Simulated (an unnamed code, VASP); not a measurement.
# Two plane-wave programs on Si

POSCAR

```
Si
1.0
   -3.3273296543      3.3273296543      1.7296924707
    3.3273296543     -3.3273296543      1.7296924707
    3.3273296543      3.3273296543     -1.7296924707
Si
4
Direct
    0.1787531995      0.1787531995      0.3575063991
    0.8212468005      0.8212468005      0.6424936010
    0.1787531995      0.8212468005      0.0000000000
    0.8212468005      0.1787531995      0.0000000000
```

The input INCAR.step1:

```
PREC = Accurate
ENCUT = 520
ISMEAR = 0
SIGMA = 0.05
LREAL = False
LASPH = True
NELM = 80
NBANDS = 16
GGA = PE
ALGO = Normal
EDIFF = 1E-4
LWAVE = True
LCHARG = False
```

INCAR.step2

```
PREC = Accurate
ENCUT = 520
EDIFF = 1E-7
ISMEAR = 0
SIGMA = 0.05
LREAL = False
LASPH = True
NELM = 80
ALGO = Normal
ISIF = 2
LWAVE = False
LCHARG = False
METAGGA = R2SCAN
LMIXTAU = True
NBANDS = 16
ISTART = 1
```

File KPOINTS:

```
regular mesh
0
Gamma
  10 10 10
```

Input for the unnamed code:

```yaml
crystal:
  lattice:
    - [-3.3273296543, 3.3273296543, 1.7296924707]
    - [3.3273296543, -3.3273296543, 1.7296924707]
    - [3.3273296543, 3.3273296543, -1.7296924707]
  atoms:
    - { symbol: Si, position: [0.1787531995, 0.1787531995, 0.3575063991] }
    - { symbol: Si, position: [0.8212468005, 0.8212468005, 0.642493601] }
    - { symbol: Si, position: [0.1787531995, 0.8212468005, 0.0] }
    - { symbol: Si, position: [0.8212468005, 0.1787531995, 0.0] }
basis:
  ecutwfc: 500
kpoints:
  mp_grid: { grid: [10, 10, 10] }
hamiltonian:
  xc: r2scan
scf:
  occupations: { method: gaussian, width: 0.05 }
output:
  forces: true
  stress: true
  eigenvalues: true
  write_density: true
  write_potential: true
  elf: true
  volumetric_format: npy
```

Change from the starting cell: strain -0.1000 x Voigt [0, 0, 1, 0, 0, 0], atoms carried along.

Alike in both runs: task single point; functional r2SCAN; k mesh 10 × 10 × 10; occupations gaussian, width 0.05 eV; no spin polarisation.

```csv
,VASP,unnamed code
version,VASP 6.6.1,unnamed code
potentials or method,"VASP PAW PBE potentials, release 64 (Si)","scalar-relativistic, plane waves, PAW"
plane-wave cutoff (eV),520,500
valence electrons in the cell,16,16
```

|  | VASP | unnamed code | unnamed code less VASP |
| --- | --- | --- | --- |
| gap on the k mesh at the Fermi level (eV) | none | none | - |
| pressure (GPa) | 13.2 | 13.4 | +0.25 |
| traceless stress, the component that is largest in VASP (GPa) | 17.65 | 17.60 | -0.050 |
| rms of the force components (eV/Å) | 0.887 | 0.894 | +0.0069 |

VASP's potentials were made for PBE, not for r2SCAN. Atom by atom the forces differ by 0.007 eV/Å (rms over components). A gap of «none» marks a metal or a gap that the smearing closes.

How long it took:

|  | unnamed code | VASP |
| --- | --- | --- |
| wall time | 29 s | not given |
| run on | 1 thread | 1 core |
| processor | Intel Xeon at 2.5 GHz (Skylake/Cascade Lake) | Intel Xeon 8259CL |
| launch command | `dft run input.yaml --threads 1 --pin off --max-ram 2560MiB --backend cpu --events-out ev --progress --plain --runs-dir out` | `mpirun -np 1 vasp_std > vasp.out` |

Each run was timed once on a host shared with other jobs, which can slow it. A run may also have computed things that aren't shown. The unnamed code was a development build.
